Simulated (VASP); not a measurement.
# Se: single point with PBE

Crystal: Se.

```
Se
1.0
     3.66479    0.00000    0.00000
    -1.83240    3.17381    0.00000
     0.00000    0.00000    3.83664
Se
2
Cartesian
  0.0000 2.1159 0.9592
  1.8324 1.0579 2.8775
```

This isn't the form of Se at room conditions, which is trigonal, of chains.

| Property | Result |
| --- | --- |
| Program | VASP 6.6.1 |
| Task | single point |
| Functional | PBE |
| Potentials or basis | VASP PAW PBE potentials, release 64 (Se) |
| Cutoff | 520 eV |
| k mesh | 14 × 14 × 8 |
| Occupations | fermi-dirac, width 0.08 eV |
| Spin | no spin polarisation |
| Dipole correction | no |
| Further INCAR settings | ALGO = Normal; EDIFF = 1e-06; NBANDS = 13 |

```
Pressure               : 0.0 GPa
Band gap on the k mesh : zero (bands 6 and 7 overlap by 2.12 eV)
```

Levels at points of the mesh, in eV from the Fermi level:
| k point | band 4 | band 5 | band 6 | band 7 | band 8 | band 9 |
| --- | --- | --- | --- | --- | --- | --- |
| (0.00, 0.00, 0.00) | -2.26 | -2.26 | 0.84 | 0.84 | 3.36 | 4.25 |
| (0.50, 0.00, 0.00) | -3.80 | -2.69 | -0.73 | -0.57 | 2.26 | 4.21 |
| (0.00, 0.00, 0.50) | -1.07 | -0.62 | -0.62 | -0.62 | -0.62 | 8.16 |
| (0.50, 0.00, 0.50) | -6.15 | -1.61 | -1.61 | 1.15 | 1.15 | 8.81 |

Run time: 54 s on 1 thread of Intel(R) Xeon(R) Platinum 8488C (Sapphire Rapids), on a shared host, peak memory 0.19 GiB.
